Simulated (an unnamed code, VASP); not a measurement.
**Mo: VASP beside the unnamed code**

File INCAR:

```
  ALGO = Normal
  EDIFF = 1E-6
  ENCUT = 520
  GGA = CA
  ISIF = 2
  ISMEAR = -1
  LASPH = T
  LCHARG = F
  LREAL = F
  LWAVE = F
  NBANDS = 13
  NELM = 60
  PREC = Accurate
  SIGMA = 0.1
```

The input KPOINTS:

```
k-points
0
Gamma
  11 11 11
```

File POSCAR:

```
Mo
1.0
   -1.5565618036      1.5565618036      1.5565618036
    1.5565618036     -1.5565618036      1.5565618036
    1.5565618036      1.5565618036     -1.5565618036
Mo
1
Direct
    0.0000000000      0.0000000000      0.0000000000
```

Input for the unnamed code:

```yaml
crystal:
  lattice:
    - [-1.5565618036, 1.5565618036, 1.5565618036]
    - [1.5565618036, -1.5565618036, 1.5565618036]
    - [1.5565618036, 1.5565618036, -1.5565618036]
  atoms:
    - { symbol: Mo, position: [0.0, 0.0, 0.0] }
hamiltonian:
  xc: lda
  pseudopotentials:
    kind: paw
    paw:
      Mo: "pseudopotentials/Mo.paw"
basis:
  ecutwfc: 420
  fft_grid_basis: typed
kpoints:
  mp_grid: { grid: [11, 11, 11], shift: [0, 0, 0] }
magnetization:
  spin_polarized: false
scf:
  occupations: { method: fermi_dirac, width: 0.1 }
  lower_state_search: "off"
output:
  stress: true
  write_density: true
  write_potential: true
  elf: true
  volumetric_format: npy
```

Alike in both runs: task single point; functional LDA; k mesh 11 × 11 × 11; occupations fermi-dirac, width 0.1 eV; no spin polarisation.

|  | VASP | unnamed code |
| --- | --- | --- |
| version | VASP 6.6.1 | unnamed code |
| potentials or method | VASP PAW LDA potentials, release 64 (Mo_sv), cutoff 520 eV | plane waves (420 eV) with PAW, scalar-relativistic |
| valence electrons in the cell | 14 | 14 |

The unnamed code gave:

```
pressure (GPa) : -0.3
```

Problem. What did VASP give for the same quantities?

Solution. Pressure (GPa): 0.8.

LDA's correlation is that of Perdew and Zunger in VASP and of Perdew and Wang (1992) in the unnamed code.

Run times:

|  | VASP | unnamed code |
| --- | --- | --- |
| wall time | not given | 0.64 s |
| run on | 1 core | 2 threads |
| processor | Intel Xeon 8259CL | Arm Neoverse V1 |
| launch command | `mpirun -np 1 vasp_std > vasp.out` | `dft run input.yaml --threads 2 --pin off --max-ram 5120MiB --backend cpu --events-out ev --progress --plain --runs-dir out` |

Each run was timed once on a shared host, so it is rough. A run may also have computed things that aren't shown. The unnamed code was a development build. These times show the scale of the cost.
